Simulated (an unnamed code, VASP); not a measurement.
# NbP in VASP and in the unnamed code

INCAR

```
PREC = Accurate
ENCUT = 600
EDIFF = 1E-7
ISMEAR = 0
SIGMA = 0.1
LREAL = False
LASPH = True
NELM = 60
ALGO = Normal
ISIF = 3
LWAVE = False
LCHARG = False
GGA = PS
IBRION = 2
NSW = 80
EDIFFG = -0.01
```

KPOINTS

```
Automatic mesh
0
Gamma
  6 6 12
```

File POSCAR:

```
NbP
1.0
    6.1271632442      0.0000000000      0.0000000000
   -3.0635816221      5.3062790227      0.0000000000
    0.0000000000      0.0000000000      3.2329652173
Nb P
3 3
Direct
    0.3333333333      0.6666666667      0.5000000000
    0.6666666667      0.3333333333      0.5000000000
    0.0000000000      0.0000000000      0.0000000000
    0.3887802420      0.0000000000      0.0000000000
    0.6112197580      0.6112197580      0.0000000000
    0.0000000000      0.3887802420      0.0000000000
```

Input for the unnamed code:

```yaml
crystal:
  lattice:
    - [6.1271632442, 0.0, 0.0]
    - [-3.0635816221, 5.3062790227, 0.0]
    - [0.0, 0.0, 3.2329652173]
  atoms:
    - { symbol: Nb, position: [0.3333333333, 0.6666666667, 0.5] }
    - { symbol: Nb, position: [0.6666666667, 0.3333333333, 0.5] }
    - { symbol: Nb, position: [0.0, 0.0, 0.0] }
    - { symbol: P, position: [0.388780242, 0.0, 0.0] }
    - { symbol: P, position: [0.611219758, 0.611219758, 0.0] }
    - { symbol: P, position: [0.0, 0.388780242, 0.0] }
basis:
  ecutwfc: 420
kpoints:
  mp_grid: { grid: [6, 6, 12] }
hamiltonian:
  xc: pbesol
scf:
  occupations: { method: gaussian, width: 0.1 }
output:
  forces: true
  stress: true
  eigenvalues: true
relax:
  adjacent_minimum: "off"
  f_tol: 0.01
  max_steps: 60
  cell: { stress_tol: 0.1 }
```

Alike in both runs: task relaxation of cell and atoms; functional PBEsol; k mesh 6 × 6 × 12; occupations gaussian, width 0.1 eV; no spin polarisation.

|  | VASP | unnamed code |
| --- | --- | --- |
| version | VASP 6.6.1 | unnamed code |
| potentials or method | VASP PAW PBE potentials, release 64 (Nb_sv, P) | scalar-relativistic, plane waves, PAW |
| plane-wave cutoff (eV) | 600 | 420 |
| valence electrons in the cell | 54 | 54 |

VASP gave:

| Property | Result |
| --- | --- |
| gap on the k mesh at the Fermi level, each at its own relaxed structure (eV) | none |
| relaxed volume (Å³/atom) | 17.52 |
| relaxed length of the cell vector where the two differ most in proportion (Å) | 6.132 |

Task: Estimate the unnamed code's values.

Result: gap on the k mesh at the Fermi level, each at its own relaxed structure (eV): none; relaxed volume (Å³/atom): 17.55; relaxed length of the cell vector where the two differ most in proportion (Å): 6.135.

VASP's potentials were made for PBE, not for PBEsol. A gap of «none» marks a metal or a gap that the smearing closes.

Run times:

- unnamed code: 23 s of wall time on 1 thread of an Intel Xeon 6975P-C (Granite Rapids), started by `dft run input.yaml --threads 1 --pin off --max-ram 2560MiB --backend cpu --events-out ev --progress --plain --runs-dir out`.

Each run was timed once on a host shared with other jobs, which can slow it. The unnamed code's time covers its whole relaxation, of 3 steps. The unnamed code was a development build.
